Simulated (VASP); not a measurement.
AlB3P4: single point with HSE06

Crystal: AlB3P4.

```
B Al P
1.0
     5.61772   -1.67472    0.02391
     5.61772    1.67472    0.02391
    -0.99682    0.00000    5.84156
B Al P
3 1 4
Direct
  0.99352 0.99352 0.98722
  0.50453 0.50453 0.51056
  0.25167 0.25167 0.74944
  0.74796 0.74796 0.24926
  0.54037 0.54037 0.17856
  0.06944 0.06944 0.68820
  0.81534 0.81534 0.90934
  0.32716 0.32716 0.47741
```

| Item | Value |
| --- | --- |
| Program | VASP 6.6.1 |
| Task | single point |
| Functional | HSE06 |
| Potentials or basis | VASP PAW PBE potentials, release 64 (B, Al, P) |
| Cutoff | 420 eV |
| k mesh | 4 × 4 × 4 |
| Occupations | gaussian, width 0.01 eV |
| Spin | no spin polarisation |
| Dipole correction | no |
| Grid for exact exchange (PRECFOCK) | Normal |
| Further INCAR settings | ALGO = Normal; EDIFF = 1e-06; NBANDS = 26 |
| Share of exact exchange | 0.25 |
| Screening parameter | 0.2079 1/Å |

```
Pressure               : -1.3 GPa
Largest force          : 0.108 eV/Å
Band gap on the k mesh : 1.24 eV (least direct gap 1.80 eV)
```

Forces in eV/Å, atoms in the order of the input:
```
B    0.019  0.000  0.011
B    0.021  0.000  0.023
B    0.027  0.000  0.028
Al   0.026  0.000  0.029
P   -0.103  0.000 -0.034
P   -0.042  0.000 -0.020
P    0.034  0.000 -0.102
P    0.018  0.000  0.065
```

Stress tensor (GPa, compression positive):
```
-1.79  0.00 -0.04
 0.00 -0.35  0.00
-0.04  0.00 -1.90
```

Levels at points of the mesh, in eV from the valence-band top:
| k point | band 12 | band 13 | band 14 | band 15 | band 16 | band 17 | band 18 | band 19 | band 20 | band 21 |
| --- | --- | --- | --- | --- | --- | --- | --- | --- | --- | --- |
| (0.00, 0.00, 0.00) | -2.51 | -2.17 | -0.87 | -0.48 | 0.00 | 2.25 | 2.59 | 3.08 | 3.51 | 3.60 |
| (0.50, 0.00, 0.00) | -4.96 | -4.65 | -4.42 | -3.49 | -2.78 | 3.09 | 3.48 | 3.96 | 4.32 | 5.04 |
| (0.50, 0.50, 0.00) | -2.43 | -2.23 | -2.22 | -1.14 | -0.33 | 1.48 | 1.54 | 2.89 | 3.10 | 4.41 |
| (0.00, 0.00, 0.50) | -3.35 | -2.94 | -2.42 | -2.14 | -0.71 | 2.70 | 2.94 | 2.99 | 3.59 | 5.27 |
| (0.50, 0.00, 0.50) | -4.55 | -4.22 | -3.20 | -2.41 | -2.08 | 1.24 | 1.53 | 2.20 | 2.72 | 3.58 |
| (0.50, 0.50, 0.50) | -3.77 | -3.41 | -2.65 | -2.24 | -0.44 | 2.04 | 2.34 | 3.79 | 3.98 | 4.30 |

Wall time 50 min on 4 MPI ranks on Oxide Virtual Turin-like Processor (shared host), peak memory 0.36 GiB a rank.

Caveat: the k points lie up to 0.49 Å⁻¹ apart; the PAW data sets were made with another functional, which shifts forces and pressure a little. A k mesh can miss the band edges.
